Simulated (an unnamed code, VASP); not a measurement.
## Si8NO14 in VASP and in the unnamed code

```
CELL_PARAMETERS angstrom
-4.98200 -4.98200 0.00000
4.98200 -4.98200 0.00000
0.00000 0.00000 6.96300
ATOMIC_POSITIONS crystal
Si 0.22026 0.49501 0.03617
Si 0.98603 0.21625 0.29733
Si 0.75589 0.50425 0.53762
Si 0.03670 0.77216 0.74917
Si 0.74721 0.99682 0.97444
Si 0.52546 0.72902 0.22670
Si 0.24267 0.03432 0.44832
Si 0.46463 0.27590 0.75301
O 0.40237 0.54451 0.16800
O 0.83142 0.30722 0.44543
O 0.58936 0.45699 0.68953
O 0.14249 0.68813 0.93728
O 0.93244 0.59619 0.64911
O 0.67674 0.65833 0.38617
O 0.06501 0.39640 0.17324
O 0.28145 0.34439 0.87321
O 0.86373 0.08290 0.15330
O 0.17974 0.86731 0.59682
O 0.59160 0.14030 0.88809
O 0.38676 0.17602 0.56003
O 0.64407 0.80467 0.04415
O 0.89237 0.94026 0.80564
N 0.36993 0.90446 0.28539
```

Alike in both runs: functional r2SCAN; k mesh 2 × 2 × 2; occupations gaussian, width 0.05 eV; collinear spin.

The unnamed code relaxed the structure, and its values are those at the end. VASP's run is a single point on that final structure, the one shown.

```csv
,VASP,unnamed code
version,VASP 6.6.1,unnamed code
potentials or method,"VASP PAW PBE potentials, release 64 (Si, O, N), cutoff 520 eV","scalar-relativistic, plane waves, PAW"
valence electrons in the cell,121,121
```

VASP gave:

- gap on the k mesh at the Fermi level (eV): 1.58
- rms of the force components (eV/Å): 0.013
- net moment per atom (μB): 0.04
- size of the moment on the site where the two differ most (μB): 0.58

Q: Estimate the unnamed code's values.

A: gap on the k mesh at the Fermi level (eV): 1.53; rms of the force components (eV/Å): 0.007; net moment per atom (μB): 0.04; size of the moment on the site where the two differ most (μB): 0.55.

VASP's potentials were made for PBE, not for r2SCAN. Site moments also hang on the region over which each program counts them. With one functional, cell and mesh, what is left measures potentials, basis and numerics.

The k mesh is coarse, so the values compare programs but aren't converged.

Cost of the runs:

- unnamed code: 13 min of wall time on 4 threads of an Arm Neoverse V2, started by `dft run input.yaml --threads 4 --pin off --max-ram 10240MiB --backend cpu --events-out ev --progress --plain --runs-dir out`.

Each run was timed once on a host shared with other jobs, which can slow it. The unnamed code's time covers its whole relaxation, of 24 steps. The unnamed code was a development build.
